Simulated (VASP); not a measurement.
**PtS2: single point with PBE**

PtS2, a sheet with vacuum:

```
CELL_PARAMETERS angstrom
3.57531 0.00000 0.00000
-1.78766 3.09631 0.00000
0.00000 0.00000 28.72000
ATOMIC_POSITIONS crystal
S 0.33333 0.66667 0.24379
S 0.66667 0.33333 0.32933
Pt 0.00000 0.00000 0.28656
```

```
Program                : VASP 6.6.1
Task                   : single point
Functional             : PBE
Potentials or basis    : VASP PAW PBE potentials, release 64 (S, Pt)
Cutoff                 : 400 eV
k mesh                 : 12 × 12 × 1
Occupations            : gaussian, width 0.03 eV
Spin                   : no spin polarisation
Dipole correction      : yes
Further INCAR settings : ALGO = Normal; EDIFF = 1e-06; NBANDS = 18; NELMDL = -8
```

| Item | Value |
| --- | --- |
| Largest force | 0.037 eV/Å |
| Band gap on the k mesh | 1.77 eV (least direct gap 1.92 eV) |

Forces in eV/Å, atoms in the order of the input:
```
S    0.000  0.000  0.037
S    0.000  0.000 -0.037
Pt   0.000  0.000  0.000
```

Levels at points of the mesh, in eV from the valence-band top:
```tsv
k point	band 9	band 10	band 11	band 12	band 13	band 14
(0.00, 0.00, 0.00)	-0.65	-0.28	-0.28	3.19	3.19	5.40
(0.50, 0.00, 0.00)	-2.00	-1.68	-1.37	2.79	2.98	5.53
```

Run time: 3 min on 1 thread of Intel Xeon 8481C, on a shared host, peak memory 0.34 GiB.

Caveat: spin-orbit coupling is left out, which moves the levels of the heavy elements.
